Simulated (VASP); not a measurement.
# Sn3Te (Pm-3m) in VASP: further runs

Sn3Te is run at these levels: LDA; tasks: single point.

All numbers are computed with VASP 6.6.1; they aren't measurements. Logs are shortened: lines on timing, memory, paths and dates and some standing lists are left out, and cuts for length are marked.

## Step 1: The cell of the first run

Symmetry: Pm-3m, No. 221, cubic system. Conventional cell: a = 5.846 Å, b = 5.846 Å, c = 5.846 Å, α = 90.00°, β = 90.00°, γ = 90.00°. Within 3.8 Å of Te (site symmetry m-3m) lie 6 Sn at 2.92 Å. Sn (site symmetry 4/mmm) has 2 Te at 2.92 Å within 3.8 Å.

## Step 2: Single point, LDA

INCAR reads:

```
PREC = Accurate
ENCUT = 500
EDIFF = 1E-6
ISMEAR = -1
SIGMA = 0.1
LREAL = F
LASPH = T
NELM = 120
ALGO = Normal
ISIF = 2
LWAVE = F
LCHARG = F
GGA = CA
NBANDS = 32
GGA_COMPAT = F
```

KPOINTS reads:

```
Automatic mesh
0
Gamma
  5 5 5
```

POSCAR reads:

```
Sn3Te
1.0
    5.8460140742      0.0000000000      0.0000000000
    0.0000000000      5.8460140742      0.0000000000
    0.0000000000      0.0000000000      5.8460140742
Te Sn
1 3
Direct
    0.0000000000      0.0000000000      0.0000000000
    0.5000000000      0.0000000000      0.0000000000
    0.0000000000      0.0000000000      0.5000000000
    0.0000000000      0.5000000000      0.0000000000
```

Potentials or basis: VASP PAW LDA potentials, release 64 (Te, Sn_d).

Command:

```sh
cat potpaw_LDA.64/Te/POTCAR potpaw_LDA.64/Sn_d/POTCAR > POTCAR
mpirun -np 1 vasp_std > vasp.out
```

OUTCAR:

```text
PREC = Accurate
   ENCUT = 500
   EDIFF = 1E-6
   ISMEAR = -1
   LREAL = F
   LASPH = T
   NELM = 120
   ISIF = 2
   GGA = CA

 ion  position               nearest neighbor table
   1  0.000  0.000  0.000-   2 2.92   3 2.92   4 2.92   3 2.92   4 2.92   2 2.92
   2  0.500  0.000  0.000-   1 2.92   1 2.92
   3  0.000  0.000  0.500-   1 2.92   1 2.92
   4  0.000  0.500  0.000-   1 2.92   1 2.92

  LATTYP: Found a simple cubic cell.
 ALAT       =     5.8460140742

  Lattice vectors:

 A1 = (   5.8460140742,   0.0000000000,   0.0000000000)
 A2 = (   0.0000000000,   5.8460140742,   0.0000000000)
 A3 = (   0.0000000000,   0.0000000000,   5.8460140742)

Analysis of symmetry for initial positions (statically):
=====================================================================
 Subroutine PRICEL returns:
 Original cell was already a primitive cell.

 Routine SETGRP: Setting up the symmetry group for a
 simple cubic supercell.

 Subroutine GETGRP returns: Found 48 space group operations
 (whereof 48 operations were pure point group operations)
 out of a pool of 48 trial point group operations.

The static configuration has the point symmetry O_h .

Analysis of symmetry for dynamics (positions and initial velocities):
=====================================================================
 Subroutine PRICEL returns:
 Original cell was already a primitive cell.

 Routine SETGRP: Setting up the symmetry group for a
 simple cubic supercell.

 Subroutine GETGRP returns: Found 48 space group operations
 (whereof 48 operations were pure point group operations)
 out of a pool of 48 trial point group operations.

The dynamic configuration has the point symmetry O_h .

 Subroutine INISYM returns: Found 48 space group operations
 (whereof 48 operations are pure point group operations),
 and found     1 'primitive' translations

----------------------------------------------------------------------------------------

                                     Primitive cell

  volume of cell :     199.7927

  direct lattice vectors                    reciprocal lattice vectors
     5.846014074  0.000000000  0.000000000     0.171056721  0.000000000  0.000000000
     0.000000000  5.846014074  0.000000000     0.000000000  0.171056721  0.000000000
     0.000000000  0.000000000  5.846014074     0.000000000  0.000000000  0.171056721

  length of vectors
     5.846014074  5.846014074  5.846014074     0.171056721  0.171056721  0.171056721

  position of ions in fractional coordinates (direct lattice)
     0.000000000  0.000000000  0.000000000
     0.500000000  0.000000000  0.000000000
     0.000000000  0.000000000  0.500000000
     0.000000000  0.500000000  0.000000000

  ion indices of the primitive-cell ions
   primitive index   ion index
                 1           1
                 2           2
                 3           3
                 4           4

----------------------------------------------------------------------------------------

 KPOINTS: Automatic mesh

Automatic generation of k-mesh.
 Grid dimensions read from file:
 generate k-points for:    5    5    5

 Generating k-lattice:

  Cartesian coordinates                     Fractional coordinates (reciprocal lattice)
     0.034211344  0.000000000  0.000000000     0.200000000  0.000000000  0.000000000
     0.000000000  0.034211344  0.000000000     0.000000000  0.200000000  0.000000000
     0.000000000  0.000000000  0.034211344     0.000000000  0.000000000  0.200000000

  Length of vectors
     0.034211344  0.034211344  0.034211344

  Shift w.r.t. Gamma in fractional coordinates (k-lattice)
     0.000000000  0.000000000  0.000000000

 Subroutine IBZKPT returns following result:
 ===========================================

 Found     10 irreducible k-points:

 Following reciprocal coordinates:
            Coordinates               Weight
  0.000000  0.000000  0.000000      1.000000
  0.200000  0.000000  0.000000      6.000000
  0.400000  0.000000  0.000000      6.000000
  0.200000  0.200000  0.000000     12.000000
  0.400000  0.200000  0.000000     24.000000
  0.400000  0.400000  0.000000     12.000000
  0.200000  0.200000  0.200000      8.000000
  0.400000  0.200000  0.200000     24.000000
  0.400000  0.400000  0.200000     24.000000
  0.400000  0.400000  0.400000      8.000000
   k-points           NKPTS =     10   k-points in BZ     NKDIM =     10   number of bands    NBANDS=     32
   number of dos      NEDOS =    301   number of ions     NIONS =      4
   total plane-waves  NPLWV = 110592
   dimension x,y,z NGX =    48 NGY =   48 NGZ =   48
   dimension x,y,z NGXF=    96 NGYF=   96 NGZF=   96
   ions per type =               1   3
   NGX,Y,Z   is equivalent  to a cutoff of  13.65, 13.65, 13.65 a.u.
   NGXF,Y,Z  is equivalent  to a cutoff of  27.30, 27.30, 27.30 a.u.
 SYSTEM =  unknown system
   PREC   = accura    normal or accurate (medium, high low for compatibility)
   ISTART =      0    job   : 0-new  1-cont  2-samecut
   ICHARG =      2    charge: 1-file 2-atom 10-const
   ISPIN  =      1    spin polarized calculation?
   LNONCOLLINEAR =      F non collinear calculations
   LSORBIT =      F    spin-orbit coupling
   LASPH  =      T    aspherical Exc in radial PAW
   ENCUT  =  500.0 eV  36.75 Ry    6.06 a.u.  10.66 10.66 10.66*2*pi/ulx,y,z
   NELM   =    120;   NELMIN=  2; NELMDL= -5     # of ELM steps
   EDIFF  = 0.1E-05   stopping-criterion for ELM
   LREAL  =      F    real-space projection
   EDIFFG = 0.1E-04   stopping-criterion for IOM
   NSW    =      0    number of steps for IOM
   IBRION =     -1    ionic relax: 0-MD 1-quasi-New 2-CG
   NFREE  =      0    steps in history (QN), initial steepest desc. (CG)
   ISIF   =      2    stress and relaxation
   ISYM   =      2    0-nonsym 1-usesym 2-fastsym
   POTIM  = 0.5000    time-step for ionic-motion
   TEBEG  =    0.0;   TEEND  =   0.0 temperature during run
   PSTRESS=    0.0 pullay stress
   NELECT =      48.0000    total number of electrons
   NUPDOWN=      -1.0000    fix difference up-down
   EMIN   =  10.00;   EMAX   =-10.00  energy-range for DOS
   EFERMI =   0.00;   METHOD = LEGACY
   ISMEAR =    -1;   SIGMA  =   0.10  broadening in eV -4-tet -1-fermi 0-gaus
   EFERMI_NEDOS =   21; number of points for ismear=-14 and -15
   IALGO  =     38    algorithm
   IMIX   =      4    mixing-type and parameters
     AMIX     =   0.40;   BMIX     =  1.00
     AMIX_MAG =   1.60;   BMIX_MAG =  1.00
  volume/ion in A,a.u.               =      49.95       337.07
  Fermi-wavevector in a.u.,A,eV,Ry     =   1.017721  1.923214 14.092315  1.035756
  Thomas-Fermi vector in A             =   2.151138
   LORBIT       =      0    0 simple, 1 ext, 2 COOP (PROOUT), +10 PAW based schemes
   GGA     = CA    functional components
   LHFCALC =     F    Hartree Fock is set to
   AEXX    =    0.0000 exact exchange contribution
   IVDW    =     0    specifies the selected vdW correction
   LEPSILON=     F    determine dielectric tensor
   LRPA    =     F    only Hartree local field effects (RPA)
 non-spin polarized calculation
  energy-cutoff  :      500.00
  volume of cell :      199.79
 maximum number of plane-waves:      5089
 NGX is ok and might be reduce to    48

 number of electron      47.9999990 magnetization

 Free energy of the ion-electron system (eV)
  ---------------------------------------------------
  ext. energy  EPLUGINS =         0.00000000
  ---------------------------------------------------
  free energy    TOTEN  =       -13.59448475 eV

  energy without entropy =      -13.50862395  energy(sigma->0) =      -13.55155435

 E-fermi :   2.4285     XC(G=0):  -7.5438

 val. band max:        2.2134432062   @ k =   0.4000   0.2000   0.2000
 cond. band min:       2.5115009965   @ k =   0.4000   0.0000   0.0000
 fundamental gap:      0.2980577903
 Fermi energy:         2.4285391794

 k-point     1 :       0.0000    0.0000    0.0000
  band No.  band energies     occupation
      1     -19.2218      2.00000
      2     -19.1680      2.00000
      3     -19.1680      2.00000
      4     -19.1585      2.00000
      5     -19.1585      2.00000
      6     -19.1585      2.00000
[... 24 lines left out ...]
     31       6.7076      0.00000
     32       6.7076      0.00000

 k-point     2 :       0.2000    0.0000    0.0000
  band No.  band energies     occupation
      1     -19.2170      2.00000
      2     -19.1718      2.00000
      3     -19.1679      2.00000
      4     -19.1583      2.00000
      5     -19.1559      2.00000
      6     -19.1559      2.00000
[... 24 lines left out ...]
     31       7.1290      0.00000
     32       7.5354      0.00000

 k-point     3 :       0.4000    0.0000    0.0000
  band No.  band energies     occupation
      1     -19.2066      2.00000
      2     -19.1808      2.00000
      3     -19.1679      2.00000
      4     -19.1578      2.00000
      5     -19.1490      2.00000
      6     -19.1490      2.00000
[... 24 lines left out ...]
     31       7.2587      0.00000
     32       8.5089      0.00000

 k-point     4 :       0.2000    0.2000    0.0000
  band No.  band energies     occupation
      1     -19.2126      2.00000
      2     -19.1734      2.00000
      3     -19.1702      2.00000
      4     -19.1562      2.00000
      5     -19.1550      2.00000
      6     -19.1542      2.00000
[... 24 lines left out ...]
     31       7.2633      0.00000
     32       7.5016      0.00000

 k-point     5 :       0.4000    0.2000    0.0000
  band No.  band energies     occupation
      1     -19.2028      2.00000
      2     -19.1812      2.00000
      3     -19.1712      2.00000
      4     -19.1553      2.00000
      5     -19.1504      2.00000
      6     -19.1487      2.00000
[... 94 lines left out ...]
     31       7.0699      0.00000
     32       7.4151      0.00000

 k-point     8 :       0.4000    0.2000    0.2000
  band No.  band energies     occupation
      1     -19.1997      2.00000
      2     -19.1817      2.00000
      3     -19.1739      2.00000
      4     -19.1537      2.00000
      5     -19.1504      2.00000
      6     -19.1503      2.00000
[... 24 lines left out ...]
     31       7.1191      0.00000
     32       7.3670      0.00000

 k-point     9 :       0.4000    0.4000    0.2000
  band No.  band energies     occupation
      1     -19.1924      2.00000
      2     -19.1832      2.00000
      3     -19.1800      2.00000
      4     -19.1510      2.00000
      5     -19.1508      2.00000
      6     -19.1489      2.00000
[... 24 lines left out ...]
     31       6.4128      0.00000
     32       7.2965      0.00000

 k-point    10 :       0.4000    0.4000    0.4000
  band No.  band energies     occupation
      1     -19.1889      2.00000
      2     -19.1839      2.00000
      3     -19.1839      2.00000
      4     -19.1517      2.00000
      5     -19.1517      2.00000
      6     -19.1500      2.00000
[... 24 lines left out ...]
     31       4.9603      0.00000
     32       5.7260      0.00000

------------------------ aborting loop because EDIFF is reached ----------------------------------------

  FORCE on cell =-STRESS in cart. coord.  units (eV):
  Direction    XX          YY          ZZ          XY          YZ          ZX
  --------------------------------------------------------------------------------------
  -------------------------------------------------------------------------------------
  Total        0.1120349      0.1120349      0.1120349     -0.0000000      0.0000000     -0.0000000
  in kB        0.8984302      0.8984302      0.8984302     -0.0000000      0.0000000     -0.0000000
  external PRESSURE =       0.8984302 kB  Pullay stress =       0.0000000 kB

 VOLUME and BASIS-vectors are now :
 -----------------------------------------------------------------------------
  energy-cutoff  :      500.00
  volume of cell :      199.79
      direct lattice vectors                 reciprocal lattice vectors
     5.846014074  0.000000000  0.000000000     0.171056721  0.000000000  0.000000000
     0.000000000  5.846014074  0.000000000     0.000000000  0.171056721  0.000000000
     0.000000000  0.000000000  5.846014074     0.000000000  0.000000000  0.171056721

 POSITION                                       TOTAL-FORCE (eV/Angst)
 -----------------------------------------------------------------------------------
      0.00000      0.00000      0.00000         0.000000      0.000000      0.000000
      2.92301      0.00000      0.00000         0.000000      0.000000      0.000000
      0.00000      0.00000      2.92301         0.000000      0.000000      0.000000
      0.00000      2.92301      0.00000         0.000000      0.000000      0.000000
 -----------------------------------------------------------------------------------
    total drift:                                0.000000      0.000000      0.000000

  FREE ENERGIE OF THE ION-ELECTRON SYSTEM (eV)
  ---------------------------------------------------
  free  energy   TOTEN  =       -13.5944847491 eV

  energy  without entropy=      -13.5086239477  energy(sigma->0) =      -13.55155435
```

It took 80 s on 1 thread of Intel Xeon (Emerald Rapids), shared host; peak memory 0.27 GiB.

Results:

```yaml
Free_energy: -13.5945 eV
Pressure: 0.1 GPa
Band_gap_on_the_k_mesh: zero (bands 24 and 25 overlap by 1.74 eV)
```

Caveat: spin-orbit coupling is left out, which moves the levels of the heavy elements.

## Step 3: Single point, LDA

This run uses another cell than the first one, of 26.86 Å³/atom.

INCAR reads:

```
SYSTEM = Sn3Te
ALGO = Normal
EDIFF = 1E-6
ENCUT = 500
GGA_COMPAT = .FALSE.
ISIF = 2
ISMEAR = -1
LASPH = .TRUE.
LCHARG = .FALSE.
LREAL = .FALSE.
LWAVE = .FALSE.
NBANDS = 32
NELM = 120
PREC = Accurate
SIGMA = 0.1
```

KPOINTS reads:

```
k-points
0
G
  5 5 5
  0 0 0
```

POSCAR reads:

```
Sn3Te
1.0
    4.7540183551      0.0000000000      0.0000000000
    0.0000000000      4.7540183551      0.0000000000
    0.0000000000      0.0000000000      4.7540183551
Te Sn
1 3
Direct
    0.0000000000      0.0000000000      0.0000000000
    0.0000000000      0.5000000000      0.5000000000
    0.5000000000      0.0000000000      0.5000000000
    0.5000000000      0.5000000000      0.0000000000
```

Potentials or basis: VASP PAW LDA potentials, release 64 (Te, Sn_d).

Command:

```sh
cat potpaw_LDA.64/Te/POTCAR potpaw_LDA.64/Sn_d/POTCAR > POTCAR
mpirun -np 1 vasp_std > vasp.out
```

Run time: 25 s. Hardware: 1 thread of Intel Xeon (Emerald Rapids), shared host; peak memory 0.18 GiB.

It converged, with:

```
Free energy            : -16.9219 eV
Pressure               : 0.0 GPa
Band gap on the k mesh : zero (bands 24 and 25 overlap by 2.30 eV)
```

Levels at points of the mesh, in eV from the Fermi level:
| k point | band 20 | band 21 | band 22 | band 23 | band 24 | band 25 | band 26 | band 27 | band 28 | band 29 |
| --- | --- | --- | --- | --- | --- | --- | --- | --- | --- | --- |
| (0.00, 0.00, 0.00) | -4.49 | -4.49 | -4.49 | 0.43 | 0.43 | 0.43 | 1.93 | 1.93 | 1.93 | 4.74 |

Caveat: spin-orbit coupling is left out, which moves the levels of the heavy elements.

The gap in the log of VASP goes by the Fermi energy; the results here count the filled bands.